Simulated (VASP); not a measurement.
Input of a VASP 6.6.1 run:

INCAR

```
PREC = Accurate
ENCUT = 600
EDIFF = 1E-7
ISMEAR = 0
SIGMA = 0.1
LREAL = False
LASPH = True
NELM = 100
ALGO = Normal
ISIF = 3
LWAVE = False
LCHARG = False
GGA = PE
IBRION = 2
NSW = 90
EDIFFG = -0.04
```

File KPOINTS:

```
Automatic mesh
0
Gamma
  4 4 4
```

POSCAR

```
Mg
1.0
    5.2570849783      0.0000000000      0.0000000000
    0.0000000000      5.7140418582      0.0000000000
   -2.3580889391      0.0000000000      5.1983797529
Mg
6
Direct
    0.0000000000      0.0000000000      0.0000000000
    0.0000000000      0.5000000000      0.5000000000
    0.4250000000      0.3600000000      0.2650000000
    0.5750000000      0.8600000000      0.2350000000
    0.5750000000      0.6400000000      0.7350000000
    0.4250000000      0.1400000000      0.7650000000
```

Potentials or basis: VASP PAW PBE potentials, release 64 (Mg).

Command:

```bash
$ cat potpaw_PBE.64/Mg/POTCAR > POTCAR
$ mpirun -np 1 vasp_std > vasp.out
```

(1) What does it give for the relaxed cell?

(2) Predict the relaxed volume.

## Answers

(1) a = 5.506 Å, b = 5.423 Å, c = 5.275 Å, α = 90.00°, β = 118.34°, γ = 90.00°.

(2) 23.11 Å³/atom.

Timing: the PBE cell relaxation behind this (6 atoms in its input) took 31 min of wall time on one MPI rank of virtual AMD Turin. The host was shared, so the time is rough.
